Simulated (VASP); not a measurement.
A run of VASP 6.6.1 is set up as follows.

POSCAR

```
Ag
1.0
    2.9036957661      0.0000000000      0.0000000000
   -1.4518478830      2.5146742983      0.0000000000
    0.0000000000      0.0000000000     24.1217694932
Ag
4
Direct
    0.6666666667      0.3333333333      0.3523787922
    0.3333333333      0.6666666667      0.4507929307
    0.6666666667      0.3333333333      0.5478416793
    0.3333333333      0.6666666667      0.6454510963
```

The input INCAR.step1:

```
PREC = Accurate ; ENCUT = 440
ISMEAR = 0 ; SIGMA = 0.1
LREAL = F ; LASPH = T
NELM = 120 ; LDIPOL = T
IDIPOL = 3 ; DIPOL = 0.5 0.5 0.499
NBANDS = 30 ; GGA = PE
ALGO = Normal ; EDIFF = 1E-5
LWAVE = T ; LCHARG = F
GGA_COMPAT = F ; NELMDL = -8
```

INCAR.step2

```
PREC = Accurate ; ENCUT = 440
EDIFF = 1E-6 ; ISMEAR = 0
SIGMA = 0.1 ; LREAL = F
LASPH = T ; NELM = 120
ALGO = Normal ; ISIF = 2
LWAVE = F ; LCHARG = F
LDIPOL = T ; IDIPOL = 3
DIPOL = 0.5 0.5 0.499 ; METAGGA = R2SCAN
LMIXTAU = T ; NBANDS = 30
ISTART = 1 ; GGA_COMPAT = F
```

File KPOINTS:

```
regular mesh
0
Gamma
  12 12 1
```

Potentials or basis: VASP PAW PBE potentials, release 64 (Ag).

The run is started by

```bash
$ cat potpaw_PBE.64/Ag/POTCAR > POTCAR
$ cp INCAR.step1 INCAR
$ mpirun -np 1 vasp_std > vasp.out
$ cp INCAR.step2 INCAR
$ mpirun -np 1 vasp_std > vasp.out
```

(1) What does it give for the largest force?

(2) Predict the band gap on the k mesh.

Answers

(1) 0.059 eV/Å.

(2) zero (bands 22 and 23 overlap by 6.90 eV).

Caveat: the PAW data sets were made with another functional, which shifts forces and pressure a little.

Time and hardware: the r2SCAN single point behind this (4 atoms in its input) took 8.6 min of wall time on one MPI rank of Intel Xeon (Emerald Rapids). The host was shared, so the time is rough.
